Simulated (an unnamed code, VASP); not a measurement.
BAs: VASP beside the unnamed code

```
B As
1.0
     0.00000    6.80956    0.00000
    -5.89725   -3.40478    0.00000
     0.00000    0.00000   20.98000
B As
4 4
Direct
  0.33333 0.50000 0.65260
  0.33346 0.00006 0.65299
  0.83352 0.49999 0.65260
  0.83352 0.00018 0.65260
  0.50068 0.33326 0.65200
  0.49943 0.83284 0.65200
  0.00012 0.33339 0.65184
  0.00026 0.83408 0.65200
```

Alike in both runs: task single point; functional PBE; dispersion D4; k mesh 6 × 6 × 1; occupations gaussian, width 0.04 eV; no spin polarisation.

|  | VASP | unnamed code |
| --- | --- | --- |
| version | VASP 6.6.1 | unnamed code |
| potentials or method | VASP PAW PBE potentials, release 64 (B, As) | scalar-relativistic, plane waves, PAW |
| plane-wave cutoff (eV) | 420 | 420 |
| valence electrons in the cell | 32 | 72 |

The unnamed code gave:

* gap on the k mesh at the Fermi level (eV): 0.77
* least direct gap on the mesh (eV): 0.77
* rms of the force components (eV/Å): 0.045

**Question.** Estimate VASP's values.

**Answer.** gap on the k mesh at the Fermi level (eV): 0.76; least direct gap on the mesh (eV): 0.76; rms of the force components (eV/Å): 0.046.

Atom by atom the forces differ by 0.001 eV/Å (rms over components). VASP's potentials hold 32 valence electrons a cell and the unnamed code's 72, so a difference there can come from the potentials and not from the codes. The unnamed code's warnings: structure snapped to symmetry, xc potential rough in thin density.

Time and hardware:

- unnamed code: 13 s of wall time on 2 threads of an AMD EPYC 7R13 (Zen 3), started by `dft run input.yaml --threads 2 --pin off --max-ram 32768MiB --backend cpu --events-out ev --progress --plain --runs-dir out`.

Each time is that of a single run on a host shared with other jobs, which can slow it. A run may also have computed things that aren't shown. The unnamed code was a development build.
